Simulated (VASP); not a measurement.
Input of a VASP 6.6.1 run:

INCAR

```
SYSTEM = Ag
  PREC = Accurate
  ENCUT = 500
  EDIFF = 1E-7
  ISMEAR = 0
  SIGMA = 0.1
  LREAL = .FALSE.
  LASPH = .TRUE.
  NELM = 120
  ALGO = Normal
  ISIF = 3
  LWAVE = .FALSE.
  LCHARG = .FALSE.
  IBRION = 2
  NSW = 100
  EDIFFG = -0.002
  GGA_COMPAT = .FALSE.
  NELMIN = 4
```

Contents of KPOINTS:

```
regular mesh
0
G
  18 18 18
  0 0 0
```

POSCAR

```
Ag
1.0
   -1.6229757833      1.6229757833      1.6229757833
    1.6229757833     -1.6229757833      1.6229757833
    1.6229757833      1.6229757833     -1.6229757833
Ag
1
Direct
    0.0000000000      0.0000000000      0.0000000000
```

Potentials or basis: VASP PAW LDA potentials, release 64 (Ag).

Launch:

```bash
$ cat potpaw_LDA.64/Ag/POTCAR > POTCAR
$ mpirun -np 1 vasp_std > vasp.out
```

Question: What does it give for the relaxed volume?

Answer: 16.13 Å³/atom.

Question: Estimate the relaxed cell.

Answer: a = 2.757 Å, b = 2.757 Å, c = 2.757 Å, α = 109.47°, β = 109.47°, γ = 109.47°.

Question: Estimate the band gap on the k mesh.

Answer: Zero (an odd number of electrons rules out a gap without spin polarisation).

Step by step:
```
step  energy change (eV)  largest force (eV/Å)  pressure (GPa)  volume (Å³)
   1              0.0000                0.0000           -6.53        17.10
   2             -0.0074                0.0000            6.65        15.43
   3             -0.0212                0.0000           -0.04        16.13
   4             -0.0212                0.0000            0.11        16.11
   5             -0.0212                0.0000           -0.06        16.14
   6             -0.0212                0.0000           -0.01        16.13
```

Cost: the LDA cell relaxation behind this took 1.8 min on one MPI rank of Intel Xeon 8481C. The host was shared, so the time is rough.
